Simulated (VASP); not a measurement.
A run of VASP 6.6.1 is set up as follows.

File INCAR:

```
SYSTEM = Cs5Yb
ALGO = Normal ; EDIFF = 1E-7
ENCUT = 520 ; GGA = PE
ISIF = 2 ; ISMEAR = 0
LASPH = .True. ; LCHARG = .True.
LELF = .True. ; LREAL = .False.
LVHAR = .True. ; LWAVE = .False.
NBANDS = 44 ; NELM = 100
PREC = Accurate ; SIGMA = 0.1
```

KPOINTS

```
k-points
0
Gamma
  4 4 4
  0 0 0
```

The input POSCAR:

```
Cs5Yb
1.0
    0.0000000000      5.1653915800      5.1653915800
    5.1653915800      0.0000000000      5.1653915800
    5.1653915800      5.1653915800      0.0000000000
Cs Yb
5 1
Direct
    0.1250000000      0.6250000000      0.6250000000
    0.6250000000      0.6250000000      0.6250000000
    0.6250000000      0.1250000000      0.6250000000
    0.6250000000      0.6250000000      0.1250000000
    0.2500000000      0.2500000000      0.2500000000
    0.0000000000      0.0000000000      0.0000000000
```

Potentials or basis: VASP PAW PBE potentials, release 64 (Cs_sv, Yb).

Command:

```bash
$ cat potpaw_PBE.64/Cs_sv/POTCAR potpaw_PBE.64/Yb/POTCAR > POTCAR
$ mpirun -np 1 vasp_std > vasp.out
```

**Question.** What does it give for the pressure?

**Answer.** 5.2 GPa.

Caveat: spin-orbit coupling is left out, which moves the levels of the heavy elements; without U or exact exchange the f levels are misplaced, which can close gaps and shift moments and volumes. Spin polarisation is off, so any magnetic state and its effect on volume and gap are missing.

The PBE single point behind this (6 atoms in its input) took 4.2 min (wall time) on one MPI rank of Intel Xeon Platinum 8488C (Sapphire Rapids). The host was shared with other jobs, which can slow a run.
